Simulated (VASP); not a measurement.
CuCl: single point with PBE0

The system is CuCl.

```
CELL_PARAMETERS angstrom
1.89422 1.09363 3.09295
-1.89422 1.09363 3.09295
0.00000 -2.18726 3.09295
ATOMIC_POSITIONS crystal
Cu 0.99149 0.99149 0.99149
Cl 0.24151 0.24151 0.24151
```

* Program: VASP 6.6.1
* Task: single point
* Functional: PBE0
* Potentials or basis: VASP PAW PBE potentials, release 64 (Cu, Cl)
* Cutoff: 520 eV
* k mesh: 6 × 6 × 6
* Occupations: gaussian, width 0.01 eV
* Spin: no spin polarisation
* Dipole correction: no
* Grid for exact exchange (PRECFOCK): Normal
* Further INCAR settings: ALGO = Normal; EDIFF = 1e-06; NBANDS = 16
* Share of exact exchange: 0.25

| Quantity | Value |
| --- | --- |
| Pressure | 2.2 GPa |
| Band gap on the k mesh | 3.10 eV |

Levels at points of the mesh, in eV from the valence-band top:
```
           k point  band 6  band 7  band 8  band 9  band 10  band 11  band 12  band 13
(0.00, 0.00, 0.00)   -1.97    0.00    0.00    0.00     3.10     9.42     9.42     9.42
(0.50, 0.00, 0.00)   -1.89   -1.83   -0.71   -0.71     5.58     9.56     9.83     9.83
(0.50, 0.50, 0.00)   -1.78   -1.72   -1.49   -1.49     5.72     7.20    11.68    14.20
(0.50, 0.50, 0.50)   -1.89   -1.83   -0.71   -0.71     5.58     9.56     9.82     9.82
```

It took 62 min on 1 thread of Intel(R) Xeon(R) Platinum 8488C (Sapphire Rapids) (shared host), peak memory 0.19 GiB.

Caveat: the PAW data sets were made with another functional, which shifts forces and pressure a little.
